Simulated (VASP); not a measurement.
# K3Li5Cl8 in VASP: notebook, part 2 of 2

VASP 6.6.1. Earlier steps stand in the parts before.

**3. Single point, PBE**

This run uses another cell than the first one, of 26.04 Å³/atom.

INCAR

```
PREC = Accurate
ENCUT = 520
EDIFF = 1E-7
ISMEAR = 0
SIGMA = 0.02
LREAL = Auto
LASPH = T
NELM = 60
ALGO = Normal
ISIF = 2
LWAVE = F
LCHARG = T
GGA = PE
LELF = T
LVHAR = T
NBANDS = 63
```

KPOINTS

```
regular mesh
0
Gamma
  3 3 3
```

POSCAR

```
K3Li5Cl8
1.0
    7.3492550000      0.0647270000      0.7005980000
    0.0519610000      7.4033170000      0.2869680000
    0.6764800000      0.2605850000      7.7326120000
Li Cl K
5 8 3
Direct
    0.1863541933      0.2044652528      0.0511762789
    0.7048021431      0.5099734288      0.1583732318
    0.0240319247      0.2960636669      0.5171037251
    0.5538910629      0.3901323123      0.6610570083
    0.5581706101      0.0629980178      0.9259304478
    0.4829902400      0.3701204180      0.9923925541
    0.9782478912      0.4245219438      0.9928988178
    0.8010637200      0.5503279458      0.4576770394
    0.2938765196      0.4964498011      0.5297171862
    0.1617532848      0.0625280634      0.3372154514
    0.2708042830      0.9779667558      0.8499180939
    0.6524750126      0.8193385452      0.0894173141
    0.7470747656      0.1185542219      0.6528972539
    0.2047530663      0.6833068031      0.1668543212
    0.5051252564      0.8925668231      0.4735830572
    0.9693400207      0.7621415454      0.7278109573
```

Potentials or basis: VASP PAW PBE potentials, release 64 (Li_sv, Cl, K_sv).

Launch:

```bash
cat potpaw_PBE.64/Li_sv/POTCAR potpaw_PBE.64/Cl/POTCAR potpaw_PBE.64/K_sv/POTCAR > POTCAR
mpirun -np 1 vasp_std > vasp.out
```

OUTCAR:

```text
PREC = Accurate
   ENCUT = 520
   EDIFF = 1E-7
   ISMEAR = 0
   LREAL = Auto
   LASPH = T
   NELM = 60
   ISIF = 2
   GGA = PE

 ion  position               nearest neighbor table
   1  0.186  0.204  0.051-   7 2.30  10 2.37  11 2.37   6 2.48
   2  0.705  0.510  0.158-   7 2.29  12 2.36   6 2.54   8 2.59
   3  0.024  0.296  0.517-  10 2.40  13 2.48   9 2.53   8 2.55
   4  0.554  0.390  0.661-   9 2.43  13 2.44   8 2.45   6 2.53
   5  0.558  0.063  0.926-  12 2.30  13 2.33   6 2.40  11 2.41
   6  0.483  0.370  0.992-   5 2.40   1 2.48   4 2.53   2 2.54
   7  0.978  0.425  0.993-   2 2.29   1 2.30  14 3.10  16 3.13
   8  0.801  0.550  0.458-   4 2.45   3 2.55   2 2.59  16 3.15
   9  0.294  0.496  0.530-   4 2.43   3 2.53  14 3.22
  10  0.162  0.063  0.337-   1 2.37   3 2.40  15 3.13  14 3.18
  11  0.271  0.978  0.850-   1 2.37   5 2.41  16 3.09  14 3.14  15 3.21
  12  0.652  0.819  0.089-   5 2.30   2 2.36  15 3.07
  13  0.747  0.119  0.653-   5 2.33   4 2.44   3 2.48  15 3.05  16 3.16
  14  0.205  0.683  0.167-   7 3.10  11 3.14  10 3.18   9 3.22
  15  0.505  0.893  0.474-  13 3.05  12 3.07  10 3.13  11 3.21
  16  0.969  0.762  0.728-  11 3.09   7 3.13   8 3.15  13 3.16

  LATTYP: Found a triclinic cell.
 ALAT       =     7.4090588593
 B/A-ratio  =     1.5004118809
 C/A-ratio  =     2.8456455651
 COS(alpha) =     0.0026398859
 COS(beta)  =     0.6560666369
 COS(gamma) =     0.7172748331

  Lattice vectors:

 A1 = (   0.0519610000,   7.4033170000,   0.2869680000)
 A2 = (   0.7284410000,   7.6639020000,   8.0195800000)
 A3 = (   6.1002170000,  14.3501910000, -14.1906900000)

Analysis of symmetry for initial positions (statically):
=====================================================================
 Subroutine PRICEL returns:
 Original cell was already a primitive cell.

 Routine SETGRP: Setting up the symmetry group for a
 triclinic supercell.

 Subroutine GETGRP returns: Found  1 space group operations
 (whereof  1 operations were pure point group operations)
 out of a pool of  2 trial point group operations.

The static configuration has the point symmetry C_1 .

Analysis of symmetry for dynamics (positions and initial velocities):
=====================================================================
 Subroutine PRICEL returns:
 Original cell was already a primitive cell.

 Routine SETGRP: Setting up the symmetry group for a
 triclinic supercell.

 Subroutine GETGRP returns: Found  1 space group operations
 (whereof  1 operations were pure point group operations)
 out of a pool of  2 trial point group operations.

The dynamic configuration has the point symmetry C_1 .

 Subroutine INISYM returns: Found  1 space group operations
 (whereof  1 operations are pure point group operations),
 and found     1 'primitive' translations

----------------------------------------------------------------------------------------

                                     Primitive cell

  volume of cell :     416.6604

  direct lattice vectors                    reciprocal lattice vectors
     7.349255000  0.064727000  0.700598000     0.137215347 -0.000498406 -0.011987354
     0.051961000  7.403317000  0.286968000    -0.000763076  0.135254034 -0.004491234
     0.676480000  0.260585000  7.732612000    -0.012403806 -0.004974308  0.130575174

  length of vectors
[... 77 lines left out ...]
 -0.333333  0.333333  0.333333      2.000000
  0.000000 -0.333333  0.333333      2.000000
  0.333333 -0.333333  0.333333      2.000000
 -0.333333 -0.333333  0.333333      2.000000
   k-points           NKPTS =     14   k-points in BZ     NKDIM =     14   number of bands    NBANDS=     63
   number of dos      NEDOS =    301   number of ions     NIONS =     16
   total plane-waves  NPLWV = 188160
   dimension x,y,z NGX =    56 NGY =   56 NGZ =   60
   dimension x,y,z NGXF=   112 NGYF=  112 NGZF=  120
   ions per type =               5   8   3
   NGX,Y,Z   is equivalent  to a cutoff of  12.61, 12.57, 12.84 a.u.
   NGXF,Y,Z  is equivalent  to a cutoff of  25.22, 25.13, 25.69 a.u.
 SYSTEM =  unknown system
   PREC   = accura    normal or accurate (medium, high low for compatibility)
   ISTART =      0    job   : 0-new  1-cont  2-samecut
   ICHARG =      2    charge: 1-file 2-atom 10-const
   ISPIN  =      1    spin polarized calculation?
   LNONCOLLINEAR =      F non collinear calculations
   LSORBIT =      F    spin-orbit coupling
   LASPH  =      T    aspherical Exc in radial PAW
   ENCUT  =  520.0 eV  38.22 Ry    6.18 a.u.  13.73 13.78 14.44*2*pi/ulx,y,z
   NELM   =     60;   NELMIN=  2; NELMDL= -5     # of ELM steps
   EDIFF  = 0.1E-06   stopping-criterion for ELM
   LREAL  =      T    real-space projection
   EDIFFG = 0.1E-05   stopping-criterion for IOM
   NSW    =      0    number of steps for IOM
   IBRION =     -1    ionic relax: 0-MD 1-quasi-New 2-CG
   NFREE  =      0    steps in history (QN), initial steepest desc. (CG)
   ISIF   =      2    stress and relaxation
   ISYM   =      2    0-nonsym 1-usesym 2-fastsym
   POTIM  = 0.5000    time-step for ionic-motion
   TEBEG  =    0.0;   TEEND  =   0.0 temperature during run
   PSTRESS=    0.0 pullay stress
   NELECT =      98.0000    total number of electrons
   NUPDOWN=      -1.0000    fix difference up-down
   EMIN   =  10.00;   EMAX   =-10.00  energy-range for DOS
   EFERMI =   0.00;   METHOD = LEGACY
   ISMEAR =     0;   SIGMA  =   0.02  broadening in eV -4-tet -1-fermi 0-gaus
   EFERMI_NEDOS =   21; number of points for ismear=-14 and -15
   IALGO  =     38    algorithm
   IMIX   =      4    mixing-type and parameters
     AMIX     =   0.40;   BMIX     =  1.00
     AMIX_MAG =   1.60;   BMIX_MAG =  1.00
  volume/ion in A,a.u.               =      26.04       175.74
  Fermi-wavevector in a.u.,A,eV,Ry     =   1.010546  1.909655 13.894316  1.021203
  Thomas-Fermi vector in A             =   2.143542
   LORBIT       =      0    0 simple, 1 ext, 2 COOP (PROOUT), +10 PAW based schemes
   GGA     = PE    functional components
   LHFCALC =     F    Hartree Fock is set to
   AEXX    =    0.0000 exact exchange contribution
   IVDW    =     0    specifies the selected vdW correction
   LEPSILON=     F    determine dielectric tensor
   LRPA    =     F    only Hartree local field effects (RPA)
 non-spin polarized calculation
 Gauss-broadening in eV      SIGMA  =   0.02
  energy-cutoff  :      520.00
  volume of cell :      416.66
 maximum number of plane-waves:     11241
   NGX = 27   NGY = 27   NGZ = 29

 number of electron      97.9999997 magnetization

 Free energy of the ion-electron system (eV)
  ---------------------------------------------------
  ext. energy  EPLUGINS =         0.00000000
  ---------------------------------------------------
  free energy    TOTEN  =       -56.74407708 eV

  energy without entropy =      -56.74407708  energy(sigma->0) =      -56.74407708

 E-fermi :  -1.4091     XC(G=0):  -7.3486

 val. band max:       -1.5389406724   @ k =   0.0000   0.0000   0.0000
 cond. band min:       3.5897992573   @ k =   0.0000   0.0000   0.0000
 fundamental gap:      5.1287399296
 Fermi energy:        -1.4091407793

 k-point     1 :       0.0000    0.0000    0.0000
  band No.  band energies     occupation
      1     -45.1666      2.00000
      2     -45.1492      2.00000
      3     -44.9859      2.00000
      4     -44.6943      2.00000
      5     -44.5742      2.00000
      6     -29.1507      2.00000
[... 885 lines left out ...]
     60       6.6412      0.00000
     61       6.8770      0.00000
 [bands above 61 left out]

------------------------ aborting loop because EDIFF is reached ----------------------------------------

  FORCE on cell =-STRESS in cart. coord.  units (eV):
  Direction    XX          YY          ZZ          XY          YZ          ZX
  --------------------------------------------------------------------------------------
  -------------------------------------------------------------------------------------
  Total        0.0110986     -0.1094072      0.0147483      0.0281334      0.0834845      0.0060009
  in kB        0.0426771     -0.4207016      0.0567113      0.1081809      0.3210215      0.0230751
  external PRESSURE =      -0.1071044 kB  Pullay stress =       0.0000000 kB

 VOLUME and BASIS-vectors are now :
 -----------------------------------------------------------------------------
  energy-cutoff  :      520.00
  volume of cell :      416.66
      direct lattice vectors                 reciprocal lattice vectors
     7.349255000  0.064727000  0.700598000     0.137215347 -0.000498406 -0.011987354
     0.051961000  7.403317000  0.286968000    -0.000763076  0.135254034 -0.004491234
     0.676480000  0.260585000  7.732612000    -0.012403806 -0.004974308  0.130575174

 POSITION                                       TOTAL-FORCE (eV/Angst)
 -----------------------------------------------------------------------------------
      1.41481      1.53912      0.58496         0.000524      0.000745     -0.004609
      5.31341      3.86238      1.86477         0.005961     -0.006646     -0.008835
      0.54181      2.32816      4.10036         0.008648      0.003375      0.000649
      4.53815      3.09639      5.61171        -0.004952      0.006942      0.000452
      4.73179      0.74381      7.56899        -0.002167      0.003704     -0.006572
      4.24018      3.02998      8.11838        -0.000279     -0.018505      0.001456
[... 8 lines left out ...]
      4.07904      6.76406      4.27206        -0.008030     -0.001886      0.004426
      7.65588      5.89477      6.52571         0.008144     -0.003968     -0.001193
 -----------------------------------------------------------------------------------
    total drift:                               -0.008514      0.007886      0.002814

  FREE ENERGIE OF THE ION-ELECTRON SYSTEM (eV)
  ---------------------------------------------------
  free  energy   TOTEN  =       -56.7440770806 eV

  energy  without entropy=      -56.7440770806  energy(sigma->0) =      -56.74407708
```

It took 12 min on 1 thread of Intel Xeon (Emerald Rapids), shared host; peak memory 0.57 GiB.

Results:

* Free energy: -56.7441 eV
* Largest force: 0.031 eV/Å
* Band gap on the k mesh: 5.13 eV

Forces in eV/Å, atoms in the order of the input:
```
Li   0.001  0.001 -0.005
Li   0.006 -0.007 -0.009
Li   0.009  0.003  0.001
Li  -0.005  0.007  0.000
Li  -0.002  0.004 -0.007
Cl   0.000 -0.019  0.001
Cl  -0.002  0.006 -0.002
Cl  -0.024 -0.019 -0.005
Cl  -0.002 -0.009  0.008
Cl  -0.017  0.005  0.020
Cl   0.011  0.023  0.009
Cl   0.019  0.000 -0.017
Cl   0.004  0.005  0.002
K    0.003  0.007  0.000
K   -0.008 -0.002  0.004
K    0.008 -0.004 -0.001
```

Caveat: the cutoff is under 1.25 times the usual one of these potentials, so pressure, stress and relaxed cells hold a basis-set (Pulay) error.
